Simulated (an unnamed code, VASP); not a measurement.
**One calculation of MgO2, two programs**

POSCAR

```
MgO2
1.0
    1.6529038465      0.9543044807      3.5987982411
   -1.6529038465      0.9543044807      3.5987982411
    0.0000000000     -1.9086089614      3.5987982411
Mg O
1 2
Direct
    0.0000000000      0.0000000000      0.0000000000
    0.4287860000      0.4287860000      0.4287860000
    0.5712140000      0.5712140000      0.5712140000
```

Contents of INCAR.step1:

```
SYSTEM = MgO2
PREC = Accurate ; ENCUT = 920
ISMEAR = 0 ; SIGMA = 0.05
LREAL = .FALSE. ; LASPH = .TRUE.
NELM = 120 ; NBANDS = 18
GGA = PE ; ALGO = Normal
EDIFF = 1E-5 ; LWAVE = .TRUE.
LCHARG = .FALSE. ; GGA_COMPAT = .FALSE.
```

File INCAR.step2:

```
SYSTEM = MgO2
PREC = Accurate ; ENCUT = 920
EDIFF = 1E-6 ; ISMEAR = 0
SIGMA = 0.05 ; LREAL = .FALSE.
LASPH = .TRUE. ; NELM = 120
ALGO = Normal ; ISIF = 2
LWAVE = .FALSE. ; LCHARG = .FALSE.
METAGGA = R2SCAN ; LMIXTAU = .TRUE.
NBANDS = 18 ; ISTART = 1
GGA_COMPAT = .FALSE.
```

KPOINTS

```
Automatic mesh
0
G
  12 12 12
  0 0 0
```

Input for the unnamed code:

```yaml
crystal:
  lattice:
    - [1.6529038465, 0.9543044807, 3.5987982411]
    - [-1.6529038465, 0.9543044807, 3.5987982411]
    - [0.0, -1.9086089614, 3.5987982411]
  atoms:
    - { symbol: Mg, position: [0.0, 0.0, 0.0] }
    - { symbol: O, position: [0.428786, 0.428786, 0.428786] }
    - { symbol: O, position: [0.571214, 0.571214, 0.571214] }
basis:
  ecutwfc: 500
kpoints:
  mp_grid: { grid: [12, 12, 12] }
hamiltonian:
  xc: r2scan
scf:
  occupations: { method: gaussian, width: 0.05 }
output:
  forces: true
  stress: true
  eigenvalues: true
```

Change from the starting cell: strain +0.030 along x and y, +0.030 along z, atoms carried along.

Alike in both runs: task single point; functional r2SCAN; k mesh 12 × 12 × 12; occupations gaussian, width 0.05 eV; no spin polarisation.

|  | VASP | unnamed code |
| --- | --- | --- |
| version | VASP 6.6.1 | unnamed code |
| potentials or method | VASP PAW PBE potentials, release 64 (Mg_sv, O) | scalar-relativistic, plane waves, PAW |
| plane-wave cutoff (eV) | 920 | 500 |
| valence electrons in the cell | 22 | 22 |

The unnamed code gave:

- gap on the k mesh at the Fermi level (eV): 2.43
- least direct gap on the mesh (eV): 2.43
- pressure (GPa): -14.4
- traceless stress, the component that is largest in VASP (GPa): -5.02
- rms of the force components (eV/Å): 0.269

Which values does VASP return?

gap on the k mesh at the Fermi level (eV): 2.42; least direct gap on the mesh (eV): 2.42; pressure (GPa): -13.9; traceless stress, the component that is largest in VASP (GPa): -4.31; rms of the force components (eV/Å): 0.205.

VASP's potentials were made for PBE, not for r2SCAN. Atom by atom the forces differ by 0.065 eV/Å (rms over components). With one functional, cell and mesh, what is left measures potentials, basis and numerics.

Cost of the runs:

- unnamed code: 6.4 s of wall time on 1 thread of an Intel Xeon 6975P-C (Granite Rapids), started by `dft run input.yaml --threads 1 --pin off --max-ram 2560MiB --backend cpu --events-out ev --progress --plain --runs-dir out`.

Each run was timed once on a host shared with other jobs, which can slow it. A time includes anything else that the run computed. The unnamed code was a development build.
